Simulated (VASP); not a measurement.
The system is NdPbI4.

```
Nd Pb I
1.0
     0.00000    4.76239    4.76239
     4.76239    0.00000    4.76239
     4.76239    4.76239    0.00000
Nd Pb I
1 1 4
Direct
  0.75000 0.75000 0.75000
  0.00000 0.00000 0.00000
  0.87155 0.37615 0.37615
  0.37615 0.37615 0.37615
  0.37615 0.87155 0.37615
  0.37615 0.37615 0.87155
```

The cell was generated, and may not be a known phase.

| Quantity | Value |
| --- | --- |
| Program | VASP 6.6.1 |
| Task | relaxation of cell and atoms |
| Functional | PBE |
| Potentials or basis | VASP PAW PBE potentials, release 64 (Nd_3, Pb_d, I), 4f in core |
| Cutoff | 500 eV |
| k mesh | 8 × 8 × 8 |
| Occupations | gaussian, width 0.1 eV |
| Spin | no spin polarisation |

At the start: pressure 1.3 GPa; volume 36.00 Å³/atom.

Where does the relaxation end?

Over 6 steps the energy falls by 7.5 meV/atom and the volume is 37.71 Å³/atom (+4.7 %); space group F-43m (No. 216, to 0.1 Å) before and after.

Step by step:
```
step  energy change (eV)  largest force (eV/Å)  pressure (GPa)  volume (Å³)
   1              0.0000                0.2141            1.25       216.03
   2             -0.0436                0.0517            0.16       224.95
   3             -0.0447                0.0249           -0.02       226.68
   4             -0.0446                0.0282            0.00       226.46
   5             -0.0447                0.0128            0.01       226.34
   6             -0.0448                0.0029            0.02       226.26
```

Final structure:
```xyz
6
Lattice="0.0000 4.8364 4.8364 4.8364 0.0000 4.8364 4.8364 4.8364 0.0000" Properties=species:S:1:pos:R:3 pbc="T T T"
Nd    7.2546    7.2546    7.2546
Pb    0.0000    0.0000    0.0000
I     3.6302    6.0427    6.0427
I     3.6302    3.6302    3.6302
I     6.0427    3.6302    6.0427
I     6.0427    6.0427    3.6302
```

Caveat: an odd number of electrons without spin polarisation forces a metal; a magnetic or distorted state may lie lower; the run has no spin polarisation.

The PBE cell relaxation behind this (6 atoms in its input) took 12 min of wall time on one MPI rank of Intel Xeon 6975P-C (Granite Rapids). Launch command: `mpirun -np 1 vasp_std > vasp.out`. The host was shared, so the time is rough.
